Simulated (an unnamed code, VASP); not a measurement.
## Two plane-wave programs on TiO2

```
CELL_PARAMETERS angstrom
3.77771 0.00000 0.00000
0.00000 3.77771 0.00000
0.00000 0.00000 9.39235
ATOMIC_POSITIONS crystal
Ti 0.00000 0.50000 0.75000
Ti 0.50000 0.50000 0.00000
Ti 0.50000 0.00000 0.25000
Ti 0.00000 0.00000 0.50000
O 0.00000 0.50000 0.95977
O 0.50000 0.50000 0.79023
O 0.50000 0.00000 0.04023
O 0.00000 0.00000 0.70977
O 0.50000 0.00000 0.45977
O 0.00000 0.00000 0.29023
O 0.00000 0.50000 0.54023
O 0.50000 0.50000 0.20977
```

Change from the starting cell: strain along c alone, the other axes held, atoms relaxed: -2.0 %.

Alike in both runs: functional r2SCAN; k mesh 6 × 6 × 4; occupations gaussian, width 0.02 eV; no spin polarisation.

The unnamed code relaxed the structure, and its values are those at the end. VASP's run is a single point on that final structure, the one shown.

|  | VASP | unnamed code |
| --- | --- | --- |
| version | VASP 6.6.1 | unnamed code |
| potentials or method | VASP PAW PBE potentials, release 64 (Ti_sv, O) | scalar-relativistic, plane waves, PAW |
| plane-wave cutoff (eV) | 520 | 500 |
| valence electrons in the cell | 96 | 96 |

|  | VASP | unnamed code | unnamed code less VASP |
| --- | --- | --- | --- |
| gap on the k mesh at the Fermi level (eV) | 2.54 | 2.51 | -0.021 |
| least direct gap on the mesh (eV) | 2.68 | 2.65 | -0.029 |
| pressure (GPa) | 4.8 | 3.5 | -1.28 |
| rms of the force components (eV/Å) | 0.017 | 0.001 | -0.0161 |

VASP's potentials were made for PBE, not for r2SCAN. With one functional, cell and mesh, what is left measures potentials, basis and numerics. The unnamed code's warnings: stress scf threshold loose.

Run times:

- unnamed code: 138 s of wall time on 1 thread of an Arm Neoverse V2, started by `dft run input.yaml --threads 1 --pin off --max-ram 2560MiB --backend cpu --events-out ev --progress --plain --runs-dir out`.

Each run was timed once on a host shared with other jobs, which can slow it. The unnamed code's time covers its whole relaxation, of 4 steps. The unnamed code was a development build. These times show the scale of the cost.
